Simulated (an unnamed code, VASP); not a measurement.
This is a calculation of TlBr for VASP 6.6.1.

Contents of INCAR:

```
PREC = Accurate
ENCUT = 500
EDIFF = 1E-6
ISMEAR = -1
SIGMA = 0.05
LREAL = F
LASPH = T
NELM = 120
ALGO = Normal
ISIF = 2
LWAVE = F
LCHARG = T
GGA = PE
LELF = T
LVHAR = T
NBANDS = 17
GGA_COMPAT = F
```

KPOINTS

```
regular mesh
0
Gamma
  7 7 7
```

Contents of POSCAR:

```
TlBr
1.0
    3.9800000000      0.0000000000      0.0000000000
    0.0000000000      3.9800000000      0.0000000000
    0.0000000000      0.0000000000      3.9800000000
Tl Br
1 1
Direct
    0.0000000000      0.0000000000      0.0000000000
    0.5000000000      0.5000000000      0.5000000000
```

Potentials or basis: VASP PAW PBE potentials, release 64 (Tl_d, Br).

Command:

```sh
$ cat potpaw_PBE.64/Tl_d/POTCAR potpaw_PBE.64/Br/POTCAR > POTCAR
$ mpirun -np 1 vasp_std > vasp.out
```

Task: Set up the same calculation for the unnamed code. Potentials there: all-electron LAPW, scalar-relativistic.

Result: As run (the cutoff follows the program's own potentials):

Contents of input.yaml:

```yaml
crystal:
  lattice:
    - [3.98, 0.0, 0.0]
    - [0.0, 3.98, 0.0]
    - [0.0, 0.0, 3.98]
  atoms:
    - { symbol: Tl, position: [0.0, 0.0, 0.0] }
    - { symbol: Br, position: [0.5, 0.5, 0.5] }
kpoints:
  mp_grid: { grid: [7, 7, 7] }
scf:
  occupations: { method: fermi_dirac, width: 0.05 }
hamiltonian:
  xc: pbe
  pseudopotentials: { kind: all_electron, lapw: { basis_error: 0.0005 } }
output:
  forces: true
  stress: true
  eigenvalues: true
```

Potentials or basis: all-electron LAPW, scalar-relativistic.

The run is started by

```console
$ dft run input.yaml --threads 1 --pin off --max-ram 3072MiB --backend cpu --events-out ev --progress --plain --runs-dir out
```

Both were run:

|  | VASP | unnamed code | unnamed code less VASP |
| --- | --- | --- | --- |
| gap on the k mesh at the Fermi level (eV) | 2.30 | 2.29 | -0.004 |
| least direct gap on the mesh (eV) | 2.30 | 2.29 | -0.004 |
| pressure (GPa) | 1.2 | 1.2 | +0.03 |

The unnamed code ran all-electron here, and VASP with PAW potentials.

Neither program's run includes spin-orbit coupling.

Time and hardware:

|  | VASP | unnamed code |
| --- | --- | --- |
| wall time | not given | 12 s |
| run on | 1 core | 1 thread |
| processor | AMD EPYC 7R13 (Zen 3) | Intel Xeon Platinum 8259CL (Skylake/Cascade Lake) |
| launch command | `mpirun -np 1 vasp_std > vasp.out` | `dft run input.yaml --threads 1 --pin off --max-ram 3072MiB --backend cpu --events-out ev --progress --plain --runs-dir out` |

Each time is that of a single run on a shared host, so it is rough. A run may also have computed things that aren't shown. The unnamed code was a development build.
